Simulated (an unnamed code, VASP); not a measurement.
## Two plane-wave programs on BAs

The input INCAR:

```
SYSTEM = BAs
PREC = Accurate ; ENCUT = 500
EDIFF = 1E-6 ; ISMEAR = 0
SIGMA = 0.05 ; LREAL = .False.
LASPH = .True. ; NELM = 120
ALGO = Normal ; ISIF = 2
LWAVE = .False. ; LCHARG = .False.
GGA = PE ; NBANDS = 26
GGA_COMPAT = .False.
```

File KPOINTS:

```
regular mesh
0
Gamma
  6 6 6
  0 0 0
```

The input POSCAR:

```
BAs
1.0
    4.8088223222      0.0000000000      0.0000000000
    0.0000000000     -4.8088223222      0.0000000000
    0.0000000000      0.0000000000     -4.8088223222
B As
4 4
Direct
    0.0000000000      0.0000000000      0.0000000000
    0.5000000000      0.5000000000      0.0000000000
    0.5000000000      0.0000000000      0.5000000000
    0.0000000000      0.5000000000      0.5000000000
    0.7500000000      0.7437614663      0.7500000000
    0.2500000000      0.2500000000      0.7500000000
    0.2500000000      0.7500000000      0.2500000000
    0.7500000000      0.2500000000      0.2500000000
```

Input for the unnamed code:

```yaml
crystal:
  lattice:
    - [4.8088223222, 0.0, 0.0]
    - [0.0, -4.8088223222, 0.0]
    - [0.0, 0.0, -4.8088223222]
  atoms:
    - { symbol: B, position: [0.0, 0.0, 0.0] }
    - { symbol: B, position: [0.5, 0.5, 0.0] }
    - { symbol: B, position: [0.5, 0.0, 0.5] }
    - { symbol: B, position: [0.0, 0.5, 0.5] }
    - { symbol: As, position: [0.75, 0.7437614663, 0.75] }
    - { symbol: As, position: [0.25, 0.25, 0.75] }
    - { symbol: As, position: [0.25, 0.75, 0.25] }
    - { symbol: As, position: [0.75, 0.25, 0.25] }
basis:
  ecutwfc: 420
kpoints:
  mp_grid: { grid: [6, 6, 6] }
hamiltonian:
  xc: pbe
scf:
  occupations: { method: gaussian, width: 0.05 }
output:
  forces: true
  stress: true
  eigenvalues: true
  write_density: true
  write_potential: true
  elf: true
  volumetric_format: npy
```

Alike in both runs: task single point; functional PBE; k mesh 6 × 6 × 6; occupations gaussian, width 0.05 eV; no spin polarisation.

|  | VASP | unnamed code |
| --- | --- | --- |
| version | VASP 6.6.1 | unnamed code |
| potentials or method | VASP PAW PBE potentials, release 64 (B, As), cutoff 500 eV | scalar-relativistic, plane waves, PAW |
| valence electrons in the cell | 32 | 72 |

The unnamed code gave:

- gap on the k mesh at the Fermi level (eV): 1.16
- least direct gap on the mesh (eV): 1.36
- pressure (GPa): 0.1
- traceless stress, the component that is largest in VASP (GPa): 0.28
- rms of the force components (eV/Å): 0.135

Task: Estimate VASP's values.

Result: gap on the k mesh at the Fermi level (eV): 1.15; least direct gap on the mesh (eV): 1.35; pressure (GPa): 0.7; traceless stress, the component that is largest in VASP (GPa): 0.30; rms of the force components (eV/Å): 0.137.

Atom by atom the forces differ by 0.002 eV/Å (rms over components). VASP's potentials hold 32 valence electrons a cell and the unnamed code's 72, so a difference there can come from the potentials and not from the codes.

Time and hardware:

- unnamed code: 13 s of wall time on 1 thread of an Intel Xeon 6975P-C (Granite Rapids), started by `dft run input.yaml --threads 1 --pin off --max-ram 2560MiB --backend cpu --events-out ev --progress --plain --runs-dir out`.

Each time is that of a single run on a shared host, so it is rough. A time includes anything else that the run computed. The unnamed code was a development build.
